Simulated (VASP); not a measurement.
A run of VASP 6.6.1:

INCAR

```
SYSTEM = TaBi
PREC = Accurate
ENCUT = 520
EDIFF = 1E-7
ISMEAR = 0
SIGMA = 0.05
LREAL = .FALSE.
LASPH = .TRUE.
NELM = 80
ALGO = Fast
ISIF = 2
LWAVE = .FALSE.
LCHARG = .TRUE.
GGA = PE
LELF = .TRUE.
LVHAR = .TRUE.
NBANDS = 20
```

The input KPOINTS:

```
regular mesh
0
G
  10 10 10
  0 0 0
```

File POSCAR:

```
TaBi
1.0
    0.0131313669      3.2278657386      3.3184391594
    3.2131985873      0.0553405674      3.2762299588
    3.2708490702      3.2433070209     -0.0023099155
Ta Bi
1 1
Direct
   -0.0563949497      0.0110486828      0.0195563867
    0.3063949497      0.2389513172      0.2304436133
```

Potentials or basis: VASP PAW PBE potentials, release 64 (Ta_pv, Bi_d).

Run with:

```bash
$ cat potpaw_PBE.64/Ta_pv/POTCAR potpaw_PBE.64/Bi_d/POTCAR > POTCAR
$ mpirun -np 1 vasp_std > vasp.out
```

Hardware: 1 thread of Oxide Virtual Turin-like Processor, with other jobs on the host.

Question: Estimate the wall time of this run.

Answer: Wall time 16 min on 1 thread of Oxide Virtual Turin-like Processor (shared host), peak memory 0.73 GiB. Counts: scf iterations 16, k points 504.
